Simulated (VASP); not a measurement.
The system is Si3N4.

```
N Si
1.0
    -3.26266    3.26266    3.26266
     3.26266   -3.26266    3.26266
     3.26266    3.26266   -3.26266
N Si
8 6
Direct
  0.56280 0.56280 0.56280
  0.43720 0.50000 0.00000
  0.50000 0.00000 0.93720
  0.00000 0.43720 0.50000
  0.93720 0.50000 0.00000
  0.06280 0.06280 0.06280
  0.00000 0.93720 0.50000
  0.50000 0.00000 0.43720
  0.25000 0.12500 0.87500
  0.87500 0.25000 0.12500
  0.75000 0.37500 0.62500
  0.62500 0.75000 0.37500
  0.12500 0.87500 0.25000
  0.37500 0.62500 0.75000
```

| Quantity | Value |
| --- | --- |
| Program | VASP 6.6.1 |
| Task | relaxation of cell and atoms |
| Functional | PBEsol |
| Potentials or basis | VASP PAW PBE potentials, release 64 (N, Si) |
| Cutoff | 600 eV |
| k mesh | 6 × 6 × 6 |
| Occupations | fermi-dirac, width 0.02 eV |
| Spin | no spin polarisation |

At the start: pressure -8.1 GPa; volume 9.92 Å³/atom.

**Question.** Where does the relaxation end?

**Answer.** Over 6 steps the energy falls by 8.1 meV/atom and the volume is 9.61 Å³/atom (-3.2 %); space group I-43d (No. 220, to 0.1 Å) before and after.

Step by step:
```
step  energy change (eV)  largest force (eV/Å)  pressure (GPa)  volume (Å³)
   1              0.0000                0.0387           -8.09       138.92
   2              0.0960                0.1588           12.46       129.09
   3             -0.1119                0.0404           -0.10       134.65
   4             -0.1119                0.0421            0.08       134.57
   5             -0.1124                0.0328            0.08       134.55
   6             -0.1132                0.0080            0.10       134.49
```

Final structure:
```
N Si
1.0
    -3.22754    3.22754    3.22754
     3.22754   -3.22754    3.22754
     3.22754    3.22754   -3.22754
N Si
8 6
Direct
  0.56176 0.56176 0.56176
  0.43824 0.50000 0.00000
  0.50000 0.00000 0.93824
  0.00000 0.43824 0.50000
  0.93824 0.50000 0.00000
  0.06176 0.06176 0.06176
  0.00000 0.93824 0.50000
  0.50000 0.00000 0.43824
  0.25000 0.12500 0.87500
  0.87500 0.25000 0.12500
  0.75000 0.37500 0.62500
  0.62500 0.75000 0.37500
  0.12500 0.87500 0.25000
  0.37500 0.62500 0.75000
```

Caveat: the PAW data sets were made with another functional, which shifts forces and pressure a little.

Cost: the PBEsol cell relaxation behind this (14 atoms in its input) took 11 min of wall time on one MPI rank of virtual AMD Turin. Command: `mpirun -np 1 vasp_std > vasp.out`. The host was shared, so the time is rough.
